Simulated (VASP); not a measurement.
# BN (P6_3/mmc) in VASP: a series of runs

The runs below take BN through single point, relaxation of shape and atoms at fixed volume, with PBE+D4.

Program: VASP 6.6.1. These are calculated values, not measurements. Logs are shortened: lines on timing, memory, paths and dates and some standing lists are left out, and cuts for length are marked.

## 1. The cell of the first run

Symmetry: P6_3/mmc, No. 194, hexagonal system. Conventional cell: a = 2.511 Å, b = 2.511 Å, c = 7.117 Å, α = 90.00°, β = 90.00°, γ = 120.00°. B (site symmetry -6m2) has 3 N at 1.45 Å within 1.9 Å. Within 1.9 Å of N (site symmetry -6m2) lie 3 B at 1.45 Å.

## 2. Single point, PBE+D4 (9.72 Å³/atom)

File INCAR:

```
PREC = Accurate
ENCUT = 600
EDIFF = 1E-6
ISMEAR = 0
SIGMA = 0.02
LREAL = F
LASPH = T
NELM = 120
ALGO = Normal
ISIF = 2
LWAVE = F
LCHARG = F
GGA = PE
IVDW = 13
NBANDS = 16
GGA_COMPAT = F
```

File KPOINTS:

```
regular mesh
0
Gamma
  12 12 4
```

File POSCAR:

```
BN
1.0
    2.5114646236      0.0000000000      0.0000000000
   -1.2557323118      2.1749921648      0.0000000000
    0.0000000000      0.0000000000      7.1167269235
B N
2 2
Direct
    0.3333333333      0.6666666667      0.2500000000
    0.6666666667      0.3333333333      0.7500000000
    0.3333333333      0.6666666667      0.7500000000
    0.6666666667      0.3333333333      0.2500000000
```

Potentials or basis: VASP PAW PBE potentials, release 64 (B, N).

On the command line:

```
$ cat potpaw_PBE.64/B/POTCAR potpaw_PBE.64/N/POTCAR > POTCAR
$ mpirun -np 1 vasp_std > vasp.out
```

OUTCAR:

```text
PREC = Accurate
   ENCUT = 600
   EDIFF = 1E-6
   ISMEAR = 0
   LREAL = F
   LASPH = T
   NELM = 120
   ISIF = 2
   GGA = PE
   IVDW = 13

 ion  position               nearest neighbor table
   1  0.333  0.667  0.250-   4 1.45   4 1.45   4 1.45
   2  0.667  0.333  0.750-   3 1.45   3 1.45   3 1.45
   3  0.333  0.667  0.750-   2 1.45   2 1.45   2 1.45
   4  0.667  0.333  0.250-   1 1.45   1 1.45   1 1.45

  LATTYP: Found a hexagonal cell.
 ALAT       =     2.5114646236
 C/A-ratio  =     2.8336958668

  Lattice vectors:

 A1 = (   2.5114646236,   0.0000000000,   0.0000000000)
 A2 = (  -1.2557323118,   2.1749921648,   0.0000000000)
 A3 = (   0.0000000000,   0.0000000000,   7.1167269235)

Analysis of symmetry for initial positions (statically):
=====================================================================
 Subroutine PRICEL returns:
 Original cell was already a primitive cell.

 Routine SETGRP: Setting up the symmetry group for a
 hexagonal supercell.

 Subroutine GETGRP returns: Found 24 space group operations
 (whereof 12 operations were pure point group operations)
 out of a pool of 24 trial point group operations.

The static configuration has the point symmetry D_3d.
 The point group associated with its full space group is D_6h.

Analysis of symmetry for dynamics (positions and initial velocities):
=====================================================================
 Subroutine PRICEL returns:
 Original cell was already a primitive cell.

 Routine SETGRP: Setting up the symmetry group for a
 hexagonal supercell.

 Subroutine GETGRP returns: Found 24 space group operations
 (whereof 12 operations were pure point group operations)
 out of a pool of 24 trial point group operations.

The dynamic configuration has the point symmetry D_3d.
 The point group associated with its full space group is D_6h.

 Subroutine INISYM returns: Found 24 space group operations
 (whereof 12 operations are pure point group operations),
 and found     1 'primitive' translations

----------------------------------------------------------------------------------------

                                     Primitive cell

  volume of cell :      38.8745

  direct lattice vectors                    reciprocal lattice vectors
     2.511464624  0.000000000  0.000000000     0.398174034  0.229885886  0.000000000
    -1.255732312  2.174992165  0.000000000     0.000000000  0.459771771  0.000000000
     0.000000000  0.000000000  7.116726923     0.000000000  0.000000000  0.140514033

  length of vectors
     2.511464624  2.511464624  7.116726923     0.459771771  0.459771771  0.140514033

  position of ions in fractional coordinates (direct lattice)
     0.333333333  0.666666667  0.250000000
     0.666666667  0.333333333  0.750000000
     0.333333333  0.666666667  0.750000000
     0.666666667  0.333333333  0.250000000

  ion indices of the primitive-cell ions
   primitive index   ion index
                 1           1
                 2           2
                 3           3
                 4           4

----------------------------------------------------------------------------------------

 KPOINTS: regular mesh

Automatic generation of k-mesh.
 Grid dimensions read from file:
 generate k-points for:   12   12    4

 Generating k-lattice:

  Cartesian coordinates                     Fractional coordinates (reciprocal lattice)
     0.033181169  0.019157157  0.000000000     0.083333333 -0.000000000  0.000000000
     0.000000000  0.038314314  0.000000000     0.000000000  0.083333333  0.000000000
     0.000000000  0.000000000  0.035128508     0.000000000  0.000000000  0.250000000

  Length of vectors
     0.038314314  0.038314314  0.035128508

  Shift w.r.t. Gamma in fractional coordinates (k-lattice)
     0.000000000  0.000000000  0.000000000

 Subroutine IBZKPT returns following result:
 ===========================================

 Found     57 irreducible k-points:

 Following reciprocal coordinates:
            Coordinates               Weight
  0.000000  0.000000  0.000000      1.000000
  0.083333  0.000000  0.000000      6.000000
  0.166667  0.000000  0.000000      6.000000
  0.250000  0.000000  0.000000      6.000000
  0.333333  0.000000  0.000000      6.000000
  0.416667  0.000000  0.000000      6.000000
[... 16 lines left out ...]
  0.250000  0.000000  0.250000     12.000000
  0.333333  0.000000  0.250000     12.000000
 [... further k-points ...]
   k-points           NKPTS =     57   k-points in BZ     NKDIM =     57   number of bands    NBANDS=     16
   number of dos      NEDOS =    301   number of ions     NIONS =      4
   total plane-waves  NPLWV =  24000
   dimension x,y,z NGX =    20 NGY =   20 NGZ =   60
   dimension x,y,z NGXF=    40 NGYF=   40 NGZF=  120
   ions per type =               2   2
   NGX,Y,Z   is equivalent  to a cutoff of  13.24, 13.24, 14.02 a.u.
   NGXF,Y,Z  is equivalent  to a cutoff of  26.48, 26.48, 28.03 a.u.
 SYSTEM =  unknown system
   PREC   = accura    normal or accurate (medium, high low for compatibility)
   ISTART =      0    job   : 0-new  1-cont  2-samecut
   ICHARG =      2    charge: 1-file 2-atom 10-const
   ISPIN  =      1    spin polarized calculation?
   LNONCOLLINEAR =      F non collinear calculations
   LSORBIT =      F    spin-orbit coupling
   LASPH  =      T    aspherical Exc in radial PAW
   ENCUT  =  600.0 eV  44.10 Ry    6.64 a.u.   5.02  5.02 14.21*2*pi/ulx,y,z
   NELM   =    120;   NELMIN=  2; NELMDL= -5     # of ELM steps
   EDIFF  = 0.1E-05   stopping-criterion for ELM
   LREAL  =      F    real-space projection
   EDIFFG = 0.1E-04   stopping-criterion for IOM
   NSW    =      0    number of steps for IOM
   IBRION =     -1    ionic relax: 0-MD 1-quasi-New 2-CG
   NFREE  =      0    steps in history (QN), initial steepest desc. (CG)
   ISIF   =      2    stress and relaxation
   ISYM   =      2    0-nonsym 1-usesym 2-fastsym
   POTIM  = 0.5000    time-step for ionic-motion
   TEBEG  =    0.0;   TEEND  =   0.0 temperature during run
   PSTRESS=    0.0 pullay stress
   NELECT =      16.0000    total number of electrons
   NUPDOWN=      -1.0000    fix difference up-down
   EMIN   =  10.00;   EMAX   =-10.00  energy-range for DOS
   EFERMI =   0.00;   METHOD = LEGACY
   ISMEAR =     0;   SIGMA  =   0.02  broadening in eV -4-tet -1-fermi 0-gaus
   EFERMI_NEDOS =   21; number of points for ismear=-14 and -15
   IALGO  =     38    algorithm
   IMIX   =      4    mixing-type and parameters
     AMIX     =   0.40;   BMIX     =  1.00
     AMIX_MAG =   1.60;   BMIX_MAG =  1.00
  volume/ion in A,a.u.               =       9.72        65.58
  Fermi-wavevector in a.u.,A,eV,Ry     =   1.217755  2.301223 20.176439  1.482926
  Thomas-Fermi vector in A             =   2.353064
   LORBIT       =      0    0 simple, 1 ext, 2 COOP (PROOUT), +10 PAW based schemes
   GGA     = PE    functional components
   LHFCALC =     F    Hartree Fock is set to
   AEXX    =    0.0000 exact exchange contribution
   IVDW    =    13    specifies the selected vdW correction
   LEPSILON=     F    determine dielectric tensor
   LRPA    =     F    only Hartree local field effects (RPA)
 non-spin polarized calculation
 Gauss-broadening in eV      SIGMA  =   0.02
  energy-cutoff  :      600.00
  volume of cell :       38.87
 maximum number of plane-waves:      1329
 NGX is ok and might be reduce to    20

 number of electron      16.0000000 magnetization

 Free energy of the ion-electron system (eV)
  ---------------------------------------------------
  ext. energy  EPLUGINS =         0.00000000
  ---------------------------------------------------
  free energy    TOTEN  =       -35.19476922 eV

  energy without entropy =      -35.19476922  energy(sigma->0) =      -35.19476922

 E-fermi :   1.8421     XC(G=0):  -9.5952

 val. band max:        1.7013317524   @ k =   0.3333   0.3333   0.5000
 cond. band min:       6.0661750433   @ k =   0.5000   0.0000   0.0000
 fundamental gap:      4.3648432909
 Fermi energy:         1.8421130664

 k-point     1 :       0.0000    0.0000    0.0000
  band No.  band energies     occupation
      1     -15.9894      2.00000
      2     -15.8190      2.00000
      3      -4.1992      2.00000
      4      -2.6953      2.00000
      5       0.3586      2.00000
      6       0.3586      2.00000
[... 8 lines left out ...]
     15      13.3478      0.00000
     16      14.5247      0.00000

 k-point     2 :       0.0833    0.0000    0.0000
  band No.  band energies     occupation
      1     -15.8552      2.00000
      2     -15.6877      2.00000
      3      -4.0149      2.00000
      4      -2.5260      2.00000
      5      -0.1968      2.00000
      6      -0.1845      2.00000
[... 8 lines left out ...]
     15      13.8942      0.00000
     16      14.0546      0.00000

 k-point     3 :       0.1667    0.0000    0.0000
  band No.  band energies     occupation
      1     -15.4600      2.00000
      2     -15.3011      2.00000
      3      -3.4697      2.00000
      4      -2.0274      2.00000
      5      -1.6034      2.00000
      6      -1.5887      2.00000
[... 8 lines left out ...]
     15      15.3794      0.00000
     16      15.4459      0.00000

 k-point     4 :       0.2500    0.0000    0.0000
  band No.  band energies     occupation
      1     -14.8307      2.00000
      2     -14.6869      2.00000
      3      -3.3874      2.00000
      4      -3.3602      2.00000
      5      -2.5893      2.00000
      6      -1.2504      2.00000
[... 8 lines left out ...]
     15      16.3347      0.00000
     16      17.6301      0.00000

 k-point     5 :       0.3333    0.0000    0.0000
  band No.  band energies     occupation
      1     -14.0350      2.00000
      2     -13.9151      2.00000
      3      -5.1629      2.00000
      4      -5.1226      2.00000
      5      -1.8730      2.00000
      6      -1.8413      2.00000
[... 8 lines left out ...]
     15      17.1489      0.00000
     16      20.1372      0.00000

 k-point     6 :       0.4167    0.0000    0.0000
  band No.  band energies     occupation
      1     -13.2463      2.00000
      2     -13.1655      2.00000
      3      -6.5786      2.00000
      4      -6.5344      2.00000
      5      -2.2814      2.00000
      6      -2.2485      2.00000
[... 8 lines left out ...]
     15      16.3507      0.00000
     16      19.5577      0.00000
[... 267 lines left out ...]
 k-point    21 :       0.0833    0.0000    0.2500
  band No.  band energies     occupation
      1     -15.8315      2.00000
      2     -15.7131      2.00000
      3      -3.8288      2.00000
      4      -2.7861      2.00000
      5      -0.1940      2.00000
      6      -0.1846      2.00000
[... 8 lines left out ...]
     15      13.9685      0.00000
     16      14.0575      0.00000

 k-point    22 :       0.1667    0.0000    0.2500
  band No.  band energies     occupation
      1     -15.4374      2.00000
      2     -15.3251      2.00000
      3      -3.2904      2.00000
      4      -2.2851      2.00000
      5      -1.5970      2.00000
      6      -1.5815      2.00000
[... 8 lines left out ...]
     15      15.3889      0.00000
     16      15.4359      0.00000

 k-point    23 :       0.2500    0.0000    0.2500
  band No.  band energies     occupation
      1     -14.8102      2.00000
      2     -14.7086      2.00000
      3      -3.3888      2.00000
      4      -3.3677      2.00000
      5      -2.4101      2.00000
      6      -1.4611      2.00000
[... 8 lines left out ...]
     15      17.5313      0.00000
     16      17.6397      0.00000

 k-point    24 :       0.3333    0.0000    0.2500
  band No.  band energies     occupation
      1     -14.0179      2.00000
      2     -13.9331      2.00000
      3      -5.1584      2.00000
      4      -5.1297      2.00000
      5      -1.8684      2.00000
      6      -1.8461      2.00000
[... 8 lines left out ...]
     15      18.0509      0.00000
     16      20.0681      0.00000

 [... further k-points ...]

------------------------ aborting loop because EDIFF is reached ----------------------------------------

  DFT-D4 for vdW energy calculation

  Edisp (eV):   -0.58862

  FORCE on cell =-STRESS in cart. coord.  units (eV):
  Direction    XX          YY          ZZ          XY          YZ          ZX
  --------------------------------------------------------------------------------------
  -------------------------------------------------------------------------------------
  Total      -0.40169    -0.40169    -0.45515     0.00000     0.00000     0.00000
  in kB     -16.55513   -16.55513   -18.75870     0.00000     0.00000     0.00000
  external pressure =      -17.29 kB  Pullay stress =        0.00 kB

 VOLUME and BASIS-vectors are now :
 -----------------------------------------------------------------------------
  energy-cutoff  :      600.00
  volume of cell :       38.87
      direct lattice vectors                 reciprocal lattice vectors
     2.511464624  0.000000000  0.000000000     0.398174034  0.229885886  0.000000000
    -1.255732312  2.174992165  0.000000000     0.000000000  0.459771771  0.000000000
     0.000000000  0.000000000  7.116726923     0.000000000  0.000000000  0.140514033

 POSITION                                       TOTAL-FORCE (eV/Angst)
 -----------------------------------------------------------------------------------
     -0.00000      1.44999      1.77918         0.000000     -0.000000      0.000000
      1.25573      0.72500      5.33755        -0.000000      0.000000      0.000000
     -0.00000      1.44999      5.33755        -0.000000      0.000000      0.000000
      1.25573      0.72500      1.77918        -0.000000      0.000000      0.000000
 -----------------------------------------------------------------------------------
    total drift:                               -0.000000      0.000000     -0.000000

  FREE ENERGIE OF THE ION-ELECTRON SYSTEM (eV)
  ---------------------------------------------------
  free  energy   TOTEN  =       -35.7833898463 eV

  energy  without entropy=      -35.7833898463  energy(sigma->0) =      -35.78338985
```

It took 19 s on 1 thread of Intel Xeon 8481C, shared host; peak memory 0.18 GiB.

Results:

| Item | Value |
| --- | --- |
| Free energy | -35.7834 eV |
| Pressure | -1.7 GPa |
| Band gap on the k mesh | 4.36 eV (least direct gap 4.64 eV) |
| Dispersion energy per atom | -0.147 eV |

A k mesh can miss the band edges.

## 3. Relaxation of shape and atoms at fixed volume, PBE+D4 (8.38 Å³/atom)

This run uses another cell than the first one, of 8.38 Å³/atom.

File INCAR:

```
SYSTEM = BN
ALGO = Normal
EDIFF = 1E-7
EDIFFG = -0.01
ENCUT = 600
GGA = PE
GGA_COMPAT = .False.
IBRION = 2
ISIF = 4
ISMEAR = 0
IVDW = 13
LASPH = .True.
LCHARG = .False.
LREAL = .False.
LWAVE = .False.
NELM = 120
NELMIN = 4
NSW = 50
PREC = Accurate
SIGMA = 0.02
```

File KPOINTS:

```
k-points
0
Gamma
  12 12 4
  0 0 0
```

File POSCAR:

```
BN
1.0
    2.4783902181      0.0000000000      0.0000000000
   -1.2391951090      2.1463488894      0.0000000000
    0.0000000000      0.0000000000      6.3022614357
B N
2 2
Direct
    0.3333333333      0.6666666667      0.2500000000
    0.6666666667      0.3333333333      0.7500000000
    0.3333333333      0.6666666667      0.7500000000
    0.6666666667      0.3333333333      0.2500000000
```

Potentials or basis: VASP PAW PBE potentials, release 64 (B, N).

On the command line:

```
$ cat potpaw_PBE.64/B/POTCAR potpaw_PBE.64/N/POTCAR > POTCAR
$ mpirun -np 1 vasp_std > vasp.out
```

It took 65 s on 1 thread of Intel Xeon 8481C, shared host; peak memory 0.16 GiB.

Results (log left out):

```
Free energy                : -35.7856 eV
Energy gained by relaxing  : 6.0 meV/atom
Ionic steps                : 3
Pressure after relaxing    : 2.3 GPa
Band gap on the k mesh     : 4.13 eV (least direct gap 4.46 eV)
Dispersion energy per atom : -0.174 eV
```

Step by step:
| step | energy change (eV) | largest force (eV/Å) | pressure (GPa) | volume (Å³) |
| --- | --- | --- | --- | --- |
| 1 | 0.0000 | 0.0000 | 9.52 | 33.52 |
| 2 | -0.0237 | 0.0000 | 1.66 | 33.52 |
| 3 | -0.0240 | 0.0000 | 2.35 | 33.52 |

Final structure:
```
CELL_PARAMETERS angstrom
2.50189 0.00000 0.00000
-1.25094 2.16670 0.00000
0.00000 0.00000 6.18445
ATOMIC_POSITIONS crystal
B 0.33333 0.66667 0.25000
B 0.66667 0.33333 0.75000
N 0.33333 0.66667 0.75000
N 0.66667 0.33333 0.25000
```

Levels at points of the mesh, in eV from the valence-band top:
```csv
k point,band 5,band 6,band 7,band 8,band 9,band 10,band 11,band 12
"(0.00, 0.00, 0.00)",-1.41,-1.41,-1.33,-1.33,5.72,11.08,11.45,11.45
"(0.50, 0.00, 0.00)",-4.24,-4.11,-1.78,-0.33,4.13,5.95,9.58,9.83
"(0.00, 0.00, 0.50)",-1.37,-1.37,-1.37,-1.37,8.47,8.47,11.56,11.56
"(0.50, 0.00, 0.50)",-4.18,-4.18,-1.00,-1.00,4.66,4.66,9.93,9.93
```

## 4. Relaxation of shape and atoms at fixed volume, PBE+D4 (8.65 Å³/atom)

This run uses another cell than the first one, of 8.65 Å³/atom.

File INCAR:

```
ALGO = Normal
EDIFF = 1E-7
EDIFFG = -0.01
ENCUT = 600
GGA = PE
GGA_COMPAT = False
IBRION = 2
ISIF = 4
ISMEAR = 0
IVDW = 13
LASPH = True
LCHARG = False
LREAL = False
LWAVE = False
NELM = 120
NELMIN = 4
NSW = 50
PREC = Accurate
SIGMA = 0.02
```

File KPOINTS:

```
k-points
0
Gamma
  12 12 4
```

File POSCAR:

```
BN
1.0
    2.4816882667      0.0000000000      0.0000000000
   -1.2408441333      2.1492050832      0.0000000000
    0.0000000000      0.0000000000      6.4861234978
B N
2 2
Direct
    0.3333333333      0.6666666667      0.2500000000
    0.6666666667      0.3333333333      0.7500000000
    0.3333333333      0.6666666667      0.7500000000
    0.6666666667      0.3333333333      0.2500000000
```

On the command line:

```
$ cat potpaw_PBE.64/B/POTCAR potpaw_PBE.64/N/POTCAR > POTCAR
$ mpirun -np 1 vasp_std > vasp.out
```

Run time: 80 s. Hardware: 1 thread of AMD EPYC (Zen 3), shared host; peak memory 0.14 GiB.

The run converged. Its results:

```yaml
Free_energy: -35.7982 eV
Energy_gained_by_relaxing: 5.8 meV/atom
Ionic_steps: 3
Pressure_after_relaxing: 0.8 GPa
Band_gap_on_the_k_mesh: 4.18 eV (least direct gap 4.55 eV)
Dispersion_energy_per_atom: -0.168 eV
```

Step by step:
```
step  energy change (eV)  largest force (eV/Å)  pressure (GPa)  volume (Å³)
   1              0.0000                0.0000            7.79        34.59
   2             -0.0230                0.0000            0.31        34.59
   3             -0.0232                0.0000            0.85        34.59
```

Final structure:
```
CELL_PARAMETERS angstrom
2.50504 0.00000 0.00000
-1.25252 2.16943 0.00000
0.00000 0.00000 6.36576
ATOMIC_POSITIONS crystal
B 0.33333 0.66667 0.25000
B 0.66667 0.33333 0.75000
N 0.33333 0.66667 0.75000
N 0.66667 0.33333 0.25000
```

Levels at points of the mesh, in eV from the valence-band top:
```
           k point  band 5  band 6  band 7  band 8  band 9  band 10  band 11  band 12
(0.00, 0.00, 0.00)   -1.38   -1.38   -1.32   -1.32    5.51    10.76    11.47    11.47
(0.50, 0.00, 0.00)   -4.19   -4.10   -1.63   -0.37    4.18     5.81     9.53     9.86
(0.00, 0.00, 0.50)   -1.35   -1.35   -1.35   -1.35    8.10     8.10    11.56    11.56
(0.50, 0.00, 0.50)   -4.15   -4.15   -0.96   -0.96    4.68     4.68     9.90     9.90
```

A k mesh can miss the band edges.

(Part 1 of 2 ends here.)
